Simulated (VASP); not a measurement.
# Be2CdSe (P-6m2) in VASP: relaxation of cell and atoms with PBE

Aim: the relaxation of cell and atoms of Be2CdSe with PBE.

Program: VASP 6.6.1. These are calculated values, not measurements. Logs are shortened: lines on timing, memory, paths and dates and some standing lists are left out, and cuts for length are marked.

**1. The cell of the first run**

The structure is hexagonal, space group P-6m2 (No. 187). The conventional cell has a = 3.019 Å, b = 3.019 Å, c = 8.203 Å, α = 90.00°, β = 90.00°, γ = 120.00°. Be (site symmetry 3m) has 3 Se at 2.27 Å and 1 Cd at 2.65 Å and 7 Be at 2.91 to 3.02 Å within 3.1 Å. Within 3.5 Å of Cd (site symmetry -6m2) lie 2 Be at 2.65 Å and 6 Cd at 3.02 Å. Se (site symmetry -6m2) has 6 Be at 2.27 Å and 6 Se at 3.02 Å within 3.1 Å.

The cell was generated, and may not be a known phase.

**2. Relaxation of cell and atoms, PBE**

INCAR

```
SYSTEM = Be2CdSe
PREC = Accurate
ENCUT = 600
EDIFF = 1E-7
ISMEAR = 0
SIGMA = 0.2
LREAL = .False.
LASPH = .True.
NELM = 120
ALGO = Normal
ISIF = 3
LWAVE = .False.
LCHARG = .False.
GGA = PE
IBRION = 2
NSW = 36
EDIFFG = -0.08
GGA_COMPAT = .False.
NELMIN = 4
```

KPOINTS

```
regular mesh
0
Gamma
  7 7 3
  0 0 0
```

POSCAR

```
Be2CdSe
1.0
    3.0194710900      0.0000000000      0.0000000000
   -1.5097355500      2.6149386700      0.0000000000
    0.0000000000      0.0000000000      8.2028104500
Be Cd Se
2 1 1
Direct
    0.3333333300      0.6666666700      0.6770768200
    0.3333333300      0.6666666700      0.3229231800
    0.3333333300      0.6666666700      0.0000000000
    0.6666666700      0.3333333300      0.5000000000
```

Potentials or basis: VASP PAW PBE potentials, release 64 (Be, Cd, Se).

Command:

```bash
cat potpaw_PBE.64/Be/POTCAR potpaw_PBE.64/Cd/POTCAR potpaw_PBE.64/Se/POTCAR > POTCAR
mpirun -np 1 vasp_std > vasp.out
```

OUTCAR:

```text
SYSTEM = Be2CdSe
   PREC = Accurate
   ENCUT = 600
   EDIFF = 1E-7
   ISMEAR = 0
   LREAL = .False.
   LASPH = .True.
   NELM = 120
   ISIF = 3
   GGA = PE
   IBRION = 2
   NSW = 36
   EDIFFG = -0.08
   NELMIN = 4

 ion  position               nearest neighbor table
   1  0.333  0.667  0.677-   4 2.27   4 2.27   4 2.27   3 2.65
   2  0.333  0.667  0.323-   4 2.27   4 2.27   4 2.27   3 2.65
   3  0.333  0.667  0.000-   1 2.65   2 2.65
   4  0.667  0.333  0.500-   1 2.27   2 2.27   1 2.27   2 2.27   1 2.27   2 2.27

  LATTYP: Found a hexagonal cell.
 ALAT       =     3.0194710900
 C/A-ratio  =     2.7166381812

  Lattice vectors:

 A1 = (   3.0194710900,   0.0000000000,   0.0000000000)
 A2 = (  -1.5097355500,   2.6149386700,   0.0000000000)
 A3 = (   0.0000000000,   0.0000000000,   8.2028104500)

Analysis of symmetry for initial positions (statically):
=====================================================================
 Subroutine PRICEL returns:
 Original cell was already a primitive cell.

 Routine SETGRP: Setting up the symmetry group for a
 hexagonal supercell.

 Subroutine GETGRP returns: Found 12 space group operations
 (whereof 12 operations were pure point group operations)
 out of a pool of 24 trial point group operations.

The static configuration has the point symmetry D_3h.

Analysis of symmetry for dynamics (positions and initial velocities):
=====================================================================
 Subroutine PRICEL returns:
 Original cell was already a primitive cell.

 Routine SETGRP: Setting up the symmetry group for a
 hexagonal supercell.

 Subroutine GETGRP returns: Found 12 space group operations
 (whereof 12 operations were pure point group operations)
 out of a pool of 24 trial point group operations.

The dynamic configuration has the point symmetry D_3h.

 Subroutine INISYM returns: Found 12 space group operations
 (whereof 12 operations are pure point group operations),
 and found     1 'primitive' translations

----------------------------------------------------------------------------------------

                                     Primitive cell

  volume of cell :      64.7672

  direct lattice vectors                    reciprocal lattice vectors
     3.019471090  0.000000000  0.000000000     0.331183830  0.191209074  0.000000000
    -1.509735550  2.614938670  0.000000000     0.000000000  0.382418147  0.000000000
[... 71 lines left out ...]
   PREC   = accura    normal or accurate (medium, high low for compatibility)
   ISTART =      0    job   : 0-new  1-cont  2-samecut
   ICHARG =      2    charge: 1-file 2-atom 10-const
   ISPIN  =      1    spin polarized calculation?
   LNONCOLLINEAR =      F non collinear calculations
   LSORBIT =      F    spin-orbit coupling
   LASPH  =      T    aspherical Exc in radial PAW
   ENCUT  =  600.0 eV  44.10 Ry    6.64 a.u.   6.03  6.03 16.38*2*pi/ulx,y,z
   NELM   =    120;   NELMIN=  4; NELMDL= -5     # of ELM steps
   EDIFF  = 0.1E-06   stopping-criterion for ELM
   LREAL  =      F    real-space projection
   EDIFFG = -.8E-01   stopping-criterion for IOM
   NSW    =     36    number of steps for IOM
   IBRION =      2    ionic relax: 0-MD 1-quasi-New 2-CG
   NFREE  =      1    steps in history (QN), initial steepest desc. (CG)
   ISIF   =      3    stress and relaxation
   ISYM   =      2    0-nonsym 1-usesym 2-fastsym
   POTIM  = 0.5000    time-step for ionic-motion
   TEBEG  =    0.0;   TEEND  =   0.0 temperature during run
   PSTRESS=    0.0 pullay stress
   NELECT =      22.0000    total number of electrons
   NUPDOWN=      -1.0000    fix difference up-down
   EMIN   =  10.00;   EMAX   =-10.00  energy-range for DOS
   EFERMI =   0.00;   METHOD = LEGACY
   ISMEAR =     0;   SIGMA  =   0.20  broadening in eV -4-tet -1-fermi 0-gaus
   EFERMI_NEDOS =   21; number of points for ismear=-14 and -15
   IALGO  =     38    algorithm
   IMIX   =      4    mixing-type and parameters
     AMIX     =   0.40;   BMIX     =  1.00
     AMIX_MAG =   1.60;   BMIX_MAG =  1.00
  volume/ion in A,a.u.               =      16.19       109.27
  Fermi-wavevector in a.u.,A,eV,Ry     =   1.142258  2.158554 17.752233  1.304752
  Thomas-Fermi vector in A             =   2.278956
   LORBIT       =      0    0 simple, 1 ext, 2 COOP (PROOUT), +10 PAW based schemes
   GGA     = PE    functional components
   LHFCALC =     F    Hartree Fock is set to
   AEXX    =    0.0000 exact exchange contribution
   IVDW    =     0    specifies the selected vdW correction
   LEPSILON=     F    determine dielectric tensor
   LRPA    =     F    only Hartree local field effects (RPA)
 conjugate gradient relaxation of ions
 non-spin polarized calculation
 Gauss-broadening in eV      SIGMA  =   0.20
  energy-cutoff  :      600.00
  volume of cell :       64.77
 maximum number of plane-waves:      2196
   NGX = 13   NGY = 13   NGZ = 33

--------------------------------------- Ionic step        1  -------------------------------------------

 number of electron      21.9999998 magnetization

 Free energy of the ion-electron system (eV)
  ---------------------------------------------------
  ext. energy  EPLUGINS =         0.00000000
  ---------------------------------------------------
  free energy    TOTEN  =        -9.44004598 eV

  energy without entropy =       -9.41352953  energy(sigma->0) =       -9.42678776

 E-fermi :   4.3697     XC(G=0): -10.1726

 val. band max:        4.3524863268   @ k =   0.2857   0.2857   0.3333
 cond. band min:       4.5307755907   @ k =   0.4286  -0.0000   0.3333
 fundamental gap:      0.1782892639
 Fermi energy:         4.3696562588

 k-point     1 :       0.0000    0.0000    0.0000
  band No.  band energies     occupation
      1     -12.6352      2.00000
      2      -4.8797      2.00000
      3      -4.4122      2.00000
      4      -4.4122      2.00000
      5      -3.9518      2.00000
      6      -3.7919      2.00000
      7      -3.7919      2.00000
      8      -2.7009      2.00000
      9       1.9945      2.00000
     10       4.0255      1.98506
     11       4.9151      0.00011
     12       4.9151      0.00011
     13      10.8406      0.00000
     14      10.9067      0.00000
[... 496 lines left out ...]
--------------------------------------- Ionic step        7  -------------------------------------------

 number of electron      22.0000007 magnetization

 Free energy of the ion-electron system (eV)
  ---------------------------------------------------
  ext. energy  EPLUGINS =         0.00000000
  ---------------------------------------------------
  free energy    TOTEN  =       -10.68547362 eV

  energy without entropy =      -10.65787536  energy(sigma->0) =      -10.67167449

 E-fermi :   3.2836     XC(G=0):  -9.4337

 val. band max:        3.2584407719   @ k =   0.2857   0.2857   0.3333
 cond. band min:       3.3807394609   @ k =   0.4286  -0.0000   0.0000
 fundamental gap:      0.1222986890
 Fermi energy:         3.2835785507

 k-point     1 :       0.0000    0.0000    0.0000
  band No.  band energies     occupation
      1     -12.7087      2.00000
      2      -5.3387      2.00000
      3      -5.0535      2.00000
      4      -5.0535      2.00000
      5      -4.8006      2.00000
      6      -4.8006      2.00000
      7      -3.5057      2.00000
      8      -2.5562      2.00000
      9       1.0610      2.00000
     10       1.0610      2.00000
     11       2.9282      1.98803
     12       5.0445      0.00000
     13       5.9774      0.00000
     14       7.2320      0.00000
[... 300 lines left out ...]
  FREE ENERGIE OF THE ION-ELECTRON SYSTEM (eV)
  ---------------------------------------------------
  free  energy   TOTEN  =       -10.6854736161 eV

  energy  without entropy=      -10.6578753590  energy(sigma->0) =      -10.67167449

 reached required accuracy - stopping structural energy minimisation
```

CONTCAR:

```text
Be2CdSe
   1.00000000000000
     3.4452918171084161   -0.0000000008052665   -0.0000000000000000
    -1.7226459149567135    2.9837102375647504   -0.0000000000000000
    -0.0000000000000000    0.0000000000000000    7.3536583388945633
  Be              Cd              Se
     2     1     1
Direct
     0.3333333300000021    0.6666666699999979    0.6698017087803962
     0.3333333300000021    0.6666666699999979    0.3301982912196039
     0.3333333300000021    0.6666666699999979    0.0000000000000000
     0.6666666699999979    0.3333333300000021    0.5000000000000000

  0.00000000E+00  0.00000000E+00  0.00000000E+00
  0.00000000E+00  0.00000000E+00  0.00000000E+00
  0.00000000E+00  0.00000000E+00  0.00000000E+00
  0.00000000E+00  0.00000000E+00  0.00000000E+00
```

It took 57 s on 1 thread of Intel Xeon 8481C, shared host; peak memory 0.21 GiB.

What came out:

| Property | Result |
| --- | --- |
| Free energy | -10.6855 eV |
| Relaxed volume | 18.90 Å³/atom |
| Relaxed cell | a = 3.445 Å, b = 3.445 Å, c = 7.354 Å, α = 90.00°, β = 90.00°, γ = 120.00° |
| Space group after relaxing (to 0.1 Å) | P-6m2 (No. 187) |
| Energy gained by relaxing | 311.4 meV/atom |
| Ionic steps | 7 |
| Pressure after relaxing | 0.1 GPa |
| Largest force after relaxing | 0.020 eV/Å |
| Band gap on the k mesh | zero (bands 11 and 12 overlap by 0.15 eV) |

Forces in eV/Å, atoms in the order of the input:
```
Be   0.000  0.000  0.020
Be   0.000  0.000 -0.020
Cd   0.000  0.000  0.000
Se   0.000  0.000  0.000
```

Step by step:
```
step  energy change (eV)  largest force (eV/Å)  pressure (GPa)  volume (Å³)
   1              0.0000                0.1891            8.45        64.77
   2             -1.0236                0.3611            0.65        72.67
   3             -1.1828                0.5749           -1.22        76.74
   4             -1.1875                0.6174           -1.41        77.41
   5             -1.2340                0.3553            0.00        75.68
   6             -1.2382                0.2379            0.64        74.94
   7             -1.2454                0.0204            0.10        75.59
```

Final structure:
```
CELL_PARAMETERS angstrom
3.44529 0.00000 0.00000
-1.72265 2.98371 0.00000
0.00000 0.00000 7.35366
ATOMIC_POSITIONS crystal
Be 0.33333 0.66667 0.66980
Be 0.33333 0.66667 0.33020
Cd 0.33333 0.66667 0.00000
Se 0.66667 0.33333 0.50000
```

Caveat: the volume moved by over 15 % at a fixed basis, so the end points are rough; semilocal functionals underestimate gaps, and a narrow one can read as zero.

The gap in the log of VASP goes by the Fermi energy; the results here count the filled bands.